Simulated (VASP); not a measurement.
# Cr (Im-3m) in VASP: single point with PBE

Aim: the single point of Cr with PBE.

All numbers are computed with VASP 6.6.1; they aren't measurements. Logs are shortened: lines on timing, memory, paths and dates and some standing lists are left out, and cuts for length are marked.

### Step 1. The cell of the first run

It takes space group Im-3m (No. 229, cubic). The conventional cell has a = 2.848 Å, b = 2.848 Å, c = 2.848 Å, α = 90.00°, β = 90.00°, γ = 90.00°. Cr (site symmetry m-3m) has 14 Cr at 2.47 to 2.85 Å within 3.3 Å.

### Step 2. Single point, PBE

INCAR reads:

```
SYSTEM = Cr
PREC = Accurate
ENCUT = 700
EDIFF = 1E-6
ISMEAR = 0
SIGMA = 0.1
LREAL = .FALSE.
LASPH = .TRUE.
NELM = 120
ALGO = Normal
ISIF = 2
LWAVE = .FALSE.
LCHARG = .TRUE.
GGA = PE
LELF = .TRUE.
LVHAR = .TRUE.
NBANDS = 13
GGA_COMPAT = .FALSE.
```

KPOINTS reads:

```
Automatic mesh
0
G
  20 20 20
  0 0 0
```

POSCAR reads:

```
Cr
1.0
   -1.4238877279      1.4238877279      1.4238877279
    1.4238877279     -1.4238877279      1.4238877279
    1.4238877279      1.4238877279     -1.4238877279
Cr
1
Direct
    0.0000000000      0.0000000000      0.0000000000
```

Potentials or basis: VASP PAW PBE potentials, release 64 (Cr_sv).

Launch:

```console
cat potpaw_PBE.64/Cr_sv/POTCAR > POTCAR
mpirun -np 1 vasp_std > vasp.out
```

OUTCAR:

```text
SYSTEM = Cr
   PREC = Accurate
   ENCUT = 700
   EDIFF = 1E-6
   ISMEAR = 0
   LREAL = .FALSE.
   LASPH = .TRUE.
   NELM = 120
   ISIF = 2
   GGA = PE

 ion  position               nearest neighbor table
   1  0.000  0.000  0.000-

  LATTYP: Found a body centered cubic cell.
 ALAT       =     2.8477754558

  Lattice vectors:

 A1 = (  -1.4238877279,   1.4238877279,   1.4238877279)
 A2 = (   1.4238877279,  -1.4238877279,   1.4238877279)
 A3 = (   1.4238877279,   1.4238877279,  -1.4238877279)

Analysis of symmetry for initial positions (statically):
=====================================================================
 Subroutine PRICEL returns:
 Original cell was already a primitive cell.

 Routine SETGRP: Setting up the symmetry group for a
 body centered cubic supercell.

 Subroutine GETGRP returns: Found 48 space group operations
 (whereof 48 operations were pure point group operations)
 out of a pool of 48 trial point group operations.

The static configuration has the point symmetry O_h .

Analysis of symmetry for dynamics (positions and initial velocities):
=====================================================================
 Subroutine PRICEL returns:
 Original cell was already a primitive cell.

 Routine SETGRP: Setting up the symmetry group for a
 body centered cubic supercell.

 Subroutine GETGRP returns: Found 48 space group operations
 (whereof 48 operations were pure point group operations)
 out of a pool of 48 trial point group operations.

The dynamic configuration has the point symmetry O_h .

 Subroutine INISYM returns: Found 48 space group operations
 (whereof 48 operations are pure point group operations),
 and found     1 'primitive' translations

----------------------------------------------------------------------------------------

                                     Primitive cell

  volume of cell :      11.5475

  direct lattice vectors                    reciprocal lattice vectors
    -1.423887728  1.423887728  1.423887728     0.000000000  0.351151281  0.351151281
     1.423887728 -1.423887728  1.423887728     0.351151281  0.000000000  0.351151281
     1.423887728  1.423887728 -1.423887728     0.351151281  0.351151281  0.000000000

  length of vectors
     2.466245889  2.466245889  2.466245889     0.496602904  0.496602904  0.496602904

  position of ions in fractional coordinates (direct lattice)
     0.000000000  0.000000000  0.000000000

  ion indices of the primitive-cell ions
   primitive index   ion index
                 1           1

----------------------------------------------------------------------------------------

 KPOINTS: Automatic mesh

Automatic generation of k-mesh.
 Grid dimensions read from file:
 generate k-points for:   20   20   20

 Generating k-lattice:

  Cartesian coordinates                     Fractional coordinates (reciprocal lattice)
     0.000000000  0.017557564  0.017557564     0.050000000  0.000000000  0.000000000
     0.017557564  0.000000000  0.017557564     0.000000000  0.050000000  0.000000000
     0.017557564  0.017557564  0.000000000     0.000000000  0.000000000  0.050000000

  Length of vectors
     0.024830145  0.024830145  0.024830145

  Shift w.r.t. Gamma in fractional coordinates (k-lattice)
     0.000000000  0.000000000  0.000000000

 Subroutine IBZKPT returns following result:
 ===========================================

 Found    256 irreducible k-points:

 Following reciprocal coordinates:
            Coordinates               Weight
  0.000000  0.000000  0.000000      1.000000
  0.050000  0.000000  0.000000     12.000000
  0.100000  0.000000  0.000000     12.000000
  0.150000  0.000000  0.000000     12.000000
  0.200000  0.000000  0.000000     12.000000
  0.250000  0.000000  0.000000     12.000000
[... 16 lines left out ...]
  0.200000  0.100000  0.000000     48.000000
  0.250000  0.100000 -0.000000     48.000000
 [... further k-points ...]
   k-points           NKPTS =    256   k-points in BZ     NKDIM =    256   number of bands    NBANDS=     13
   number of dos      NEDOS =    301   number of ions     NIONS =      1
   total plane-waves  NPLWV =  13824
   dimension x,y,z NGX =    24 NGY =   24 NGZ =   24
   dimension x,y,z NGXF=    48 NGYF=   48 NGZF=   48
   ions per type =               1
   NGX,Y,Z   is equivalent  to a cutoff of  16.18, 16.18, 16.18 a.u.
   NGXF,Y,Z  is equivalent  to a cutoff of  32.36, 32.36, 32.36 a.u.
 SYSTEM =  Cr
   PREC   = accura    normal or accurate (medium, high low for compatibility)
   ISTART =      0    job   : 0-new  1-cont  2-samecut
   ICHARG =      2    charge: 1-file 2-atom 10-const
   ISPIN  =      1    spin polarized calculation?
   LNONCOLLINEAR =      F non collinear calculations
   LSORBIT =      F    spin-orbit coupling
   LASPH  =      T    aspherical Exc in radial PAW
   ENCUT  =  700.0 eV  51.45 Ry    7.17 a.u.   5.32  5.32  5.32*2*pi/ulx,y,z
   NELM   =    120;   NELMIN=  2; NELMDL= -5     # of ELM steps
   EDIFF  = 0.1E-05   stopping-criterion for ELM
   LREAL  =      F    real-space projection
   EDIFFG = 0.1E-04   stopping-criterion for IOM
   NSW    =      0    number of steps for IOM
   IBRION =     -1    ionic relax: 0-MD 1-quasi-New 2-CG
   NFREE  =      0    steps in history (QN), initial steepest desc. (CG)
   ISIF   =      2    stress and relaxation
   ISYM   =      2    0-nonsym 1-usesym 2-fastsym
   POTIM  = 0.5000    time-step for ionic-motion
   TEBEG  =    0.0;   TEEND  =   0.0 temperature during run
   PSTRESS=    0.0 pullay stress
   NELECT =      14.0000    total number of electrons
   NUPDOWN=      -1.0000    fix difference up-down
   EMIN   =  10.00;   EMAX   =-10.00  energy-range for DOS
   EFERMI =   0.00;   METHOD = LEGACY
   ISMEAR =     0;   SIGMA  =   0.10  broadening in eV -4-tet -1-fermi 0-gaus
   EFERMI_NEDOS =   21; number of points for ismear=-14 and -15
   IALGO  =     38    algorithm
   IMIX   =      4    mixing-type and parameters
     AMIX     =   0.40;   BMIX     =  1.00
     AMIX_MAG =   1.60;   BMIX_MAG =  1.00
  volume/ion in A,a.u.               =      11.55        77.93
  Fermi-wavevector in a.u.,A,eV,Ry     =   1.745642  3.298784 41.460555  3.047265
  Thomas-Fermi vector in A             =   2.817289
   LORBIT       =      0    0 simple, 1 ext, 2 COOP (PROOUT), +10 PAW based schemes
   GGA     = PE    functional components
   LHFCALC =     F    Hartree Fock is set to
   AEXX    =    0.0000 exact exchange contribution
   IVDW    =     0    specifies the selected vdW correction
   LEPSILON=     F    determine dielectric tensor
   LRPA    =     F    only Hartree local field effects (RPA)
 non-spin polarized calculation
 Gauss-broadening in eV      SIGMA  =   0.10
  energy-cutoff  :      700.00
  volume of cell :       11.55
 maximum number of plane-waves:       498
 NGX is ok and might be reduce to    24
   NGX = 11   NGY = 11   NGZ = 11

 number of electron      13.9999995 magnetization

 Free energy of the ion-electron system (eV)
  ---------------------------------------------------
  ext. energy  EPLUGINS =         0.00000000
  ---------------------------------------------------
  free energy    TOTEN  =        -9.61288269 eV

  energy without entropy =       -9.60938857  energy(sigma->0) =       -9.61113563

 E-fermi :  14.0229     XC(G=0): -13.7382

 val. band max:       14.0157050003   @ k =   0.1000   0.0500   0.0500
 cond. band min:      14.0387404141   @ k =  -0.1500   0.2000   0.1000
 fundamental gap:      0.0230354137
 Fermi energy:        14.0229363936

 k-point     1 :       0.0000    0.0000    0.0000
  band No.  band energies     occupation
      1     -57.9226      2.00000
      2     -28.6782      2.00000
      3     -28.6782      2.00000
      4     -28.6782      2.00000
      5       6.1005      2.00000
      6      13.0946      2.00000
      7      13.0946      2.00000
      8      13.0946      2.00000
      9      15.1610      0.00000
     10      15.1610      0.00000
     11      36.3712      0.00000
     12      36.3712      0.00000
     13      36.3712      0.00000

 k-point     2 :       0.0500    0.0000    0.0000
  band No.  band energies     occupation
      1     -57.9176      2.00000
      2     -28.7020      2.00000
      3     -28.6856      2.00000
      4     -28.6785      2.00000
      5       6.2100      2.00000
      6      13.0515      2.00000
      7      13.0878      2.00000
      8      13.1694      2.00000
      9      15.1118      0.00000
     10      15.1639      0.00000
     11      36.0783      0.00000
     12      36.3339      0.00000
     13      36.4381      0.00000

 k-point     3 :       0.1000    0.0000    0.0000
  band No.  band energies     occupation
      1     -57.9030      2.00000
      2     -28.7701      2.00000
      3     -28.7067      2.00000
      4     -28.6790      2.00000
      5       6.5318      2.00000
      6      12.9281      2.00000
      7      13.0574      2.00000
      8      13.3902      2.00000
      9      14.9903      0.00000
     10      15.1739      0.00000
     11      35.2662      0.00000
     12      36.1534      0.00000
     13      36.6258      0.00000

 k-point     4 :       0.1500    0.0000    0.0000
  band No.  band energies     occupation
      1     -57.8802      2.00000
      2     -28.8752      2.00000
      3     -28.7393      2.00000
      4     -28.6797      2.00000
      5       7.0422      2.00000
      6      12.7410      2.00000
      7      12.9811      2.00000
      8      13.7449      1.99992
      9      14.8645      0.00000
     10      15.1937      0.00000
     11      34.0424      0.00000
     12      35.6920      0.00000
     13      36.8980      0.00000

 k-point     5 :       0.2000    0.0000    0.0000
  band No.  band energies     occupation
      1     -57.8513      2.00000
      2     -29.0063      2.00000
      3     -28.7802      2.00000
      4     -28.6806      2.00000
      5       7.6939      2.00000
      6      12.5128      2.00000
      7      12.8597      2.00000
      8      14.2125      0.00734
      9      14.8035      0.00000
     10      15.2262      0.00000
     11      32.4994      0.00000
     12      34.9286      0.00000
     13      37.2075      0.00000

 k-point     6 :       0.2500    0.0000    0.0000
  band No.  band energies     occupation
      1     -57.8192      2.00000
      2     -29.1499      2.00000
      3     -28.8253      2.00000
      4     -28.6816      2.00000
      5       8.4013      2.00000
      6      12.2693      2.00000
      7      12.7690      2.00000
      8      14.7621      0.00000
      9      14.8301      0.00000
     10      15.2724      0.00000
     11      30.7451      0.00000
     12      34.0042      0.00000
     13      37.5103      0.00000

 k-point     7 :       0.3000    0.0000    0.0000
  band No.  band energies     occupation
      1     -57.7869      2.00000
      2     -29.2917      2.00000
      3     -28.8701      2.00000
      4     -28.6826      2.00000
      5       9.0206      2.00000
      6      12.0348      2.00000
      7      12.8676      2.00000
      8      14.9197      0.00000
      9      15.3299      0.00000
     10      15.3510      0.00000
     11      28.9046      0.00000
     12      33.0799      0.00000
     13      37.7748      0.00000
[... 193 lines left out ...]
 k-point    20 :       0.4500    0.0500    0.0000
  band No.  band energies     occupation
      1     -57.7141      2.00000
      2     -29.5901      2.00000
      3     -28.9740      2.00000
      4     -28.6940      2.00000
      5       9.6135      2.00000
      6      11.5600      2.00000
      7      14.5571      0.00000
      8      15.1478      0.00000
      9      15.7166      0.00000
     10      17.0872      0.00000
     11      24.0074      0.00000
     12      31.0136      0.00000
     13      34.7343      0.00000

 k-point    21 :       0.1000    0.1000    0.0000
  band No.  band energies     occupation
      1     -57.8673      2.00000
      2     -28.9320      2.00000
      3     -28.7388      2.00000
      4     -28.7009      2.00000
      5       7.3378      2.00000
      6      12.7175      2.00000
      7      12.8039      2.00000
      8      14.0068      1.18004
      9      14.7556      0.00000
     10      15.2579      0.00000
     11      33.7240      0.00000
     12      34.8590      0.00000
     13      37.2373      0.00000

 k-point    22 :       0.1500    0.1000    0.0000
  band No.  band energies     occupation
      1     -57.8398      2.00000
      2     -29.0496      2.00000
      3     -28.7782      2.00000
      4     -28.7078      2.00000
      5       7.9736      2.00000
      6      12.5125      2.00000
      7      12.6418      2.00000
      8      14.5025      0.00000
      9      14.6809      0.00000
     10      15.3279      0.00000
     11      32.4542      0.00000
     12      33.8793      0.00000
     13      37.5698      0.00000

 k-point    23 :       0.2000    0.1000    0.0000
  band No.  band energies     occupation
      1     -57.8092      2.00000
      2     -29.1765      2.00000
      3     -28.8280      2.00000
      4     -28.7112      2.00000
      5       8.6710      2.00000
      6      12.2699      2.00000
      7      12.5217      2.00000
      8      14.6893      0.00000
      9      15.0861      0.00000
     10      15.4097      0.00000
     11      30.8216      0.00000
     12      32.9652      0.00000
     13      37.5018      0.00000

 k-point    24 :       0.2500    0.1000   -0.0000
  band No.  band energies     occupation
      1     -57.7785      2.00000
      2     -29.3010      2.00000
      3     -28.8797      2.00000
      4     -28.7136      2.00000
      5       9.2914      2.00000
      6      12.0391      2.00000
      7      12.5496      2.00000
      8      14.7824      0.00000
      9      15.4410      0.00000
     10      15.7725      0.00000
     11      29.0133      0.00000
     12      32.1441      0.00000
     13      36.5196      0.00000

 [... further k-points ...]
[... 5 lines left out ...]
  --------------------------------------------------------------------------------------
  -------------------------------------------------------------------------------------
  Total       -0.0827561     -0.0827561     -0.0827561      0.0000000      0.0000000     -0.0000000
  in kB      -11.4821532    -11.4821532    -11.4821532      0.0000000      0.0000000     -0.0000000
  external PRESSURE =     -11.4821532 kB  Pullay stress =       0.0000000 kB

 VOLUME and BASIS-vectors are now :
 -----------------------------------------------------------------------------
  energy-cutoff  :      700.00
  volume of cell :       11.55
      direct lattice vectors                 reciprocal lattice vectors
    -1.423887728  1.423887728  1.423887728     0.000000000  0.351151281  0.351151281
     1.423887728 -1.423887728  1.423887728     0.351151281  0.000000000  0.351151281
     1.423887728  1.423887728 -1.423887728     0.351151281  0.351151281  0.000000000

 POSITION                                       TOTAL-FORCE (eV/Angst)
 -----------------------------------------------------------------------------------
      0.00000      0.00000      0.00000         0.000000      0.000000      0.000000
 -----------------------------------------------------------------------------------
    total drift:                                0.000000      0.000000     -0.000000

  FREE ENERGIE OF THE ION-ELECTRON SYSTEM (eV)
  ---------------------------------------------------
  free  energy   TOTEN  =        -9.6128826907 eV

  energy  without entropy=       -9.6093885658  energy(sigma->0) =       -9.61113563
```

It took 45 s on 1 thread of Intel Xeon Platinum 8259CL at 2.50GHz (Skylake/Cascade Lake), shared host; peak memory 0.18 GiB.

What came out:

- Free energy: -9.6129 eV
- Pressure: -1.1 GPa
- Band gap on the k mesh: zero (bands 7 and 8 overlap by 3.37 eV)

Levels at points of the mesh, in eV from the Fermi level:
```
           k point  band 5  band 6  band 7  band 8  band 9  band 10
(0.00, 0.00, 0.00)   -7.92   -0.93   -0.93   -0.93    1.14     1.14
(0.50, 0.00, 0.00)   -4.48   -2.48    1.04    1.14    1.48     2.84
(0.50, 0.50, 0.50)   -4.35   -4.35    2.45    2.45    2.45    10.55
```

Caveat: the run has no spin polarisation. Spin polarisation is off, so any magnetic state and its effect on volume and gap are missing.

The gap in the log of VASP goes by the Fermi energy; the results here count the filled bands.